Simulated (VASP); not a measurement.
# Sn2TeO3 (Cmmm) in VASP: further runs

Runs on Sn2TeO3. Level: PBE. Tasks: single point.

All numbers are computed with VASP 6.6.1; they aren't measurements. Logs are shortened: lines on timing, memory, paths and dates and some standing lists are left out, and cuts for length are marked.

### 1 The cell of the first run

The structure is orthorhombic, space group Cmmm (No. 65). Conventional cell: a = 3.990 Å, b = 17.311 Å, c = 3.118 Å, α = 90.00°, β = 90.00°, γ = 90.00°. Sn (site symmetry m2m) has 4 O at 2.11 to 2.91 Å and 2 Sn at 3.12 Å within 3.2 Å. Te (site symmetry mmm) has 4 O at 2.53 Å and 2 Te at 3.12 Å within 3.3 Å. O (site symmetry m2m) has 3 Sn at 2.11 to 2.16 Å and 2 O at 2.49 Å within 2.8 Å. Within 3.3 Å of O (site symmetry mmm) lie 4 Te at 2.53 Å and 2 Sn at 2.91 Å and 2 O at 3.12 Å.

The cell was generated, and may not be a known phase.

### 2 Single point, PBE

INCAR

```
PREC = Accurate
ENCUT = 600
EDIFF = 1E-6
ISMEAR = 0
SIGMA = 0.15
LREAL = False
LASPH = True
NELM = 120
ALGO = Normal
ISIF = 2
LWAVE = False
LCHARG = False
GGA = PE
NBANDS = 35
GGA_COMPAT = False
```

KPOINTS

```
Automatic mesh
0
Gamma
  3 3 3
```

POSCAR

```
Sn2TeO3
1.0
    1.9948247044     -8.6554423083      0.0000000000
    1.9948247044      8.6554423083      0.0000000000
    0.0000000000      0.0000000000      3.1179342869
Sn Te O
2 1 3
Direct
    0.6678157121      0.3321842879      0.0000000000
    0.3321842879      0.6678157121      0.0000000000
    0.0000000000      0.0000000000      0.5000000000
    0.2071418523      0.7928581477      0.0000000000
    0.7928581477      0.2071418523      0.0000000000
    0.5000000000      0.5000000000      0.0000000000
```

Potentials or basis: VASP PAW PBE potentials, release 64 (Sn_d, Te, O).

Started as:

```
$ cat potpaw_PBE.64/Sn_d/POTCAR potpaw_PBE.64/Te/POTCAR potpaw_PBE.64/O/POTCAR > POTCAR
$ mpirun -np 1 vasp_std > vasp.out
```

OUTCAR:

```text
PREC = Accurate
   ENCUT = 600
   EDIFF = 1E-6
   ISMEAR = 0
   LREAL = False
   LASPH = True
   NELM = 120
   ISIF = 2
   GGA = PE

 ion  position               nearest neighbor table
   1  0.668  0.332  0.000-   4 2.11   4 2.11   5 2.16   2 3.47   2 3.47
   2  0.332  0.668  0.000-   5 2.11   5 2.11   4 2.16   1 3.47   1 3.47
   3  0.000  0.000  0.500-   6 2.53   6 2.53   6 2.53   6 2.53
   4  0.207  0.793  0.000-   1 2.11   1 2.11   2 2.16
   5  0.793  0.207  0.000-   2 2.11   2 2.11   1 2.16
   6  0.500  0.500  0.000-   3 2.53   3 2.53   3 2.53   3 2.53

  LATTYP: Found a base centered orthorhombic cell.
 ALAT       =     3.9896494088
 B/A-ratio  =     4.3389488255
 C/A-ratio  =     0.7815058336

  Lattice vectors:

 A1 = (   1.9948247044,  -8.6554423083,   0.0000000000)
 A2 = (   1.9948247044,   8.6554423083,   0.0000000000)
 A3 = (   0.0000000000,   0.0000000000,   3.1179342869)

Analysis of symmetry for initial positions (statically):
=====================================================================
 Subroutine PRICEL returns:
 Original cell was already a primitive cell.

 Routine SETGRP: Setting up the symmetry group for a
 base centered orthorhombic supercell.

 Subroutine GETGRP returns: Found  8 space group operations
 (whereof  8 operations were pure point group operations)
 out of a pool of  8 trial point group operations.

The static configuration has the point symmetry D_2h.

Analysis of symmetry for dynamics (positions and initial velocities):
=====================================================================
 Subroutine PRICEL returns:
 Original cell was already a primitive cell.

 Routine SETGRP: Setting up the symmetry group for a
 base centered orthorhombic supercell.

 Subroutine GETGRP returns: Found  8 space group operations
 (whereof  8 operations were pure point group operations)
 out of a pool of  8 trial point group operations.

The dynamic configuration has the point symmetry D_2h.

 Subroutine INISYM returns: Found  8 space group operations
 (whereof  8 operations are pure point group operations),
 and found     1 'primitive' translations

----------------------------------------------------------------------------------------
[... 82 lines left out ...]
   ENCUT  =  600.0 eV  44.10 Ry    6.64 a.u.  17.74 17.74  6.23*2*pi/ulx,y,z
   NELM   =    120;   NELMIN=  2; NELMDL= -5     # of ELM steps
   EDIFF  = 0.1E-05   stopping-criterion for ELM
   LREAL  =      F    real-space projection
   EDIFFG = 0.1E-04   stopping-criterion for IOM
   NSW    =      0    number of steps for IOM
   IBRION =     -1    ionic relax: 0-MD 1-quasi-New 2-CG
   NFREE  =      0    steps in history (QN), initial steepest desc. (CG)
   ISIF   =      2    stress and relaxation
   ISYM   =      2    0-nonsym 1-usesym 2-fastsym
   POTIM  = 0.5000    time-step for ionic-motion
   TEBEG  =    0.0;   TEEND  =   0.0 temperature during run
   PSTRESS=    0.0 pullay stress
   NELECT =      52.0000    total number of electrons
   NUPDOWN=      -1.0000    fix difference up-down
   EMIN   =  10.00;   EMAX   =-10.00  energy-range for DOS
   EFERMI =   0.00;   METHOD = LEGACY
   ISMEAR =     0;   SIGMA  =   0.15  broadening in eV -4-tet -1-fermi 0-gaus
   EFERMI_NEDOS =   21; number of points for ismear=-14 and -15
   IALGO  =     38    algorithm
   IMIX   =      4    mixing-type and parameters
     AMIX     =   0.40;   BMIX     =  1.00
     AMIX_MAG =   1.60;   BMIX_MAG =  1.00
  volume/ion in A,a.u.               =      17.94       121.10
  Fermi-wavevector in a.u.,A,eV,Ry     =   1.284435  2.427231 22.446545  1.649774
  Thomas-Fermi vector in A             =   2.416629
   LORBIT       =      0    0 simple, 1 ext, 2 COOP (PROOUT), +10 PAW based schemes
   GGA     = PE    functional components
   LHFCALC =     F    Hartree Fock is set to
   AEXX    =    0.0000 exact exchange contribution
   IVDW    =     0    specifies the selected vdW correction
   LEPSILON=     F    determine dielectric tensor
   LRPA    =     F    only Hartree local field effects (RPA)
 non-spin polarized calculation
 Gauss-broadening in eV      SIGMA  =   0.15
  energy-cutoff  :      600.00
  volume of cell :      107.67
 maximum number of plane-waves:      3612
   NGX = 35   NGY = 35   NGZ = 13

 number of electron      51.9999997 magnetization

 Free energy of the ion-electron system (eV)
  ---------------------------------------------------
  ext. energy  EPLUGINS =         0.00000000
  ---------------------------------------------------
  free energy    TOTEN  =       -29.21102405 eV

  energy without entropy =      -29.16864895  energy(sigma->0) =      -29.18983650

 E-fermi :   6.0558     XC(G=0): -10.2443

 val. band max:        6.0230613336   @ k =  -0.3333   0.3333   0.3333
 cond. band min:       6.1034417783   @ k =   0.3333   0.3333   0.3333
 fundamental gap:      0.0803804447
 Fermi energy:         6.0557994152

 k-point     1 :       0.0000    0.0000    0.0000
  band No.  band energies     occupation
      1     -15.3427      2.00000
      2     -15.3000      2.00000
      3     -15.0233      2.00000
      4     -14.8599      2.00000
      5     -14.8541      2.00000
      6     -14.8206      2.00000
[... 293 lines left out ...]
     34      13.9252      0.00000
     35      14.0470      0.00000

------------------------ aborting loop because EDIFF is reached ----------------------------------------

  FORCE on cell =-STRESS in cart. coord.  units (eV):
  Direction    XX          YY          ZZ          XY          YZ          ZX
  --------------------------------------------------------------------------------------
  -------------------------------------------------------------------------------------
  Total       -0.1862402      0.1338480     -0.0816505      0.0000000      0.0000000      0.0000000
  in kB       -2.7713610      1.9917344     -1.2150056      0.0000000      0.0000000      0.0000000
  external PRESSURE =      -0.6648774 kB  Pullay stress =       0.0000000 kB

 VOLUME and BASIS-vectors are now :
 -----------------------------------------------------------------------------
  energy-cutoff  :      600.00
  volume of cell :      107.67
      direct lattice vectors                 reciprocal lattice vectors
     1.994824704 -8.655442308  0.000000000     0.250648590 -0.057767123  0.000000000
     1.994824704  8.655442308  0.000000000     0.250648590  0.057767123  0.000000000
     0.000000000  0.000000000  3.117934287     0.000000000  0.000000000  0.320725169

 POSITION                                       TOTAL-FORCE (eV/Angst)
 -----------------------------------------------------------------------------------
      1.99482     -2.90504      0.00000         0.000000      0.008576      0.000000
      1.99482      2.90504      0.00000         0.000000     -0.008576      0.000000
      0.00000      0.00000      1.55897         0.000000     -0.000000      0.000000
      1.99482      5.06963      0.00000         0.000000      0.049729      0.000000
      1.99482     -5.06963      0.00000         0.000000     -0.049729     -0.000000
      1.99482      0.00000      0.00000         0.000000     -0.000000      0.000000
 -----------------------------------------------------------------------------------
    total drift:                               -0.000000      0.000000     -0.000000

  FREE ENERGIE OF THE ION-ELECTRON SYSTEM (eV)
  ---------------------------------------------------
  free  energy   TOTEN  =       -29.2110240537 eV

  energy  without entropy=      -29.1686489466  energy(sigma->0) =      -29.18983650
```

OSZICAR:

```text
N       E                     dE             d eps       ncg     rms          rms(c)
DAV:   1     0.618261743250E+03    0.61826E+03   -0.26776E+04   584   0.219E+03
DAV:   2     0.752240884610E+02   -0.54304E+03   -0.51803E+03   576   0.572E+02
DAV:   3    -0.291330466280E+02   -0.10436E+03   -0.10054E+03   693   0.203E+02
DAV:   4    -0.355527597478E+02   -0.64197E+01   -0.63565E+01   653   0.542E+01
DAV:   5    -0.357135066674E+02   -0.16075E+00   -0.16058E+00   663   0.929E+00    0.163E+01
DAV:   6    -0.297967889825E+02    0.59167E+01   -0.29081E+01   846   0.536E+01    0.926E+00
DAV:   7    -0.293260339176E+02    0.47076E+00   -0.56068E+00   652   0.124E+01    0.753E+00
DAV:   8    -0.292754598229E+02    0.50574E-01   -0.11300E+00   671   0.402E+00    0.551E+00
DAV:   9    -0.292891727722E+02   -0.13713E-01   -0.85769E-01   737   0.310E+00    0.372E+00
DAV:  10    -0.292135369891E+02    0.75636E-01   -0.66790E-01   742   0.241E+00    0.787E-01
DAV:  11    -0.292113980928E+02    0.21389E-02   -0.32007E-02   687   0.113E+00    0.383E-01
DAV:  12    -0.292119811101E+02   -0.58302E-03   -0.14629E-02   827   0.604E-01    0.253E-01
DAV:  13    -0.292110118735E+02    0.96924E-03   -0.50875E-03   845   0.362E-01    0.832E-02
DAV:  14    -0.292110269410E+02   -0.15067E-04   -0.46527E-04   592   0.962E-02    0.192E-02
DAV:  15    -0.292110249148E+02    0.20261E-05   -0.20293E-05   703   0.370E-02    0.126E-02
DAV:  16    -0.292110240537E+02    0.86117E-06   -0.48426E-06   559   0.116E-02
   1 F= -.29211024E+02 E0= -.29189837E+02  d E =-.423751E-01
```

Run time: 1.8 min. Hardware: 1 thread of Intel Xeon Platinum 8259CL at 2.50GHz (Skylake/Cascade Lake), shared host; peak memory 0.36 GiB.

What came out:

- Free energy: -29.2110 eV
- Pressure: -0.1 GPa
- Largest force: 0.050 eV/Å
- Band gap on the k mesh: zero (bands 26 and 27 overlap by 0.08 eV)

Forces on the atoms (eV/Å):
```
Sn   0.000  0.009  0.000
Sn   0.000 -0.009  0.000
Te   0.000  0.000  0.000
O    0.000  0.050  0.000
O    0.000 -0.050  0.000
O    0.000  0.000  0.000
```

Stress tensor (GPa, compression positive):
```
-0.28  0.00  0.00
 0.00  0.20  0.00
 0.00  0.00 -0.12
```

Levels at points of the mesh, in eV from the Fermi level:
```tsv
k point	band 23	band 24	band 25	band 26	band 27	band 28	band 29	band 30
(0.00, 0.00, 0.00)	-2.16	-1.14	-0.28	-0.06	3.27	3.74	4.42	5.03
```

Caveat: the k points lie up to 0.67 Å⁻¹ apart; semilocal functionals underestimate gaps, and a narrow one can read as zero; spin-orbit coupling is left out, which moves the levels of the heavy elements.

### 3 Single point, PBE

This run uses another cell than the first one, of 18.54 Å³/atom.

INCAR

```
SYSTEM = Sn2TeO3
  PREC = Accurate
  ENCUT = 600
  EDIFF = 1E-6
  ISMEAR = 0
  SIGMA = 0.15
  LREAL = .False.
  LASPH = .True.
  NELM = 120
  ALGO = Normal
  ISIF = 2
  LWAVE = .False.
  LCHARG = .False.
  GGA = PE
  NBANDS = 35
  GGA_COMPAT = .False.
```

KPOINTS

```
Automatic mesh
0
Gamma
  3 3 3
  0 0 0
```

POSCAR

```
Sn2TeO3
1.0
    3.2704838034     -4.6994413675      0.0000000000
    3.2704838034      4.6994413675      0.0000000000
    0.0000000000      0.0000000000      3.6183753546
Sn Te O
2 1 3
Direct
    0.5000000000      0.0000000000      0.5000000000
    0.0000000000      0.5000000000      0.5000000000
    0.0000000000      0.0000000000      0.0000000000
    0.7675770272      0.2324229728      0.0000000000
    0.2324229728      0.7675770272      0.0000000000
    0.5000000000      0.5000000000      0.5000000000
```

Potentials or basis: VASP PAW PBE potentials, release 64 (Sn_d, Te, O).

Started as:

```
$ cat potpaw_PBE.64/Sn_d/POTCAR potpaw_PBE.64/Te/POTCAR potpaw_PBE.64/O/POTCAR > POTCAR
$ mpirun -np 1 vasp_std > vasp.out
```

Run time: 55 s. Hardware: 1 thread of Intel Xeon Platinum 8259CL at 2.50GHz (Skylake/Cascade Lake), shared host; peak memory 0.26 GiB.

It converged, with:

```
Free energy            : -27.3847 eV
Pressure               : 0.2 GPa
Largest force          : 0.049 eV/Å
Band gap on the k mesh : zero (bands 26 and 27 overlap by 0.97 eV)
```

Forces on the atoms (eV/Å):
```
Sn   0.000  0.000  0.000
Sn   0.000  0.000  0.000
Te   0.000  0.000  0.000
O    0.000  0.049  0.000
O    0.000 -0.049  0.000
O    0.000  0.000  0.000
```

Stress tensor (GPa, compression positive):
```
 0.58  0.00  0.00
 0.00  0.21  0.00
 0.00  0.00 -0.17
```

Levels at points of the mesh, in eV from the Fermi level:
```tsv
k point	band 24	band 25	band 26	band 27	band 28	band 29
(0.00, 0.00, 0.00)	-0.05	0.08	0.39	0.42	1.04	3.98
```

Caveat: the k points lie up to 0.58 Å⁻¹ apart, too coarse for converged energies and pressures of a metal; spin-orbit coupling is left out, which moves the levels of the heavy elements.

(Part 1 of 2 ends here.)

The gap in the log of VASP goes by the Fermi energy; the results here count the filled bands.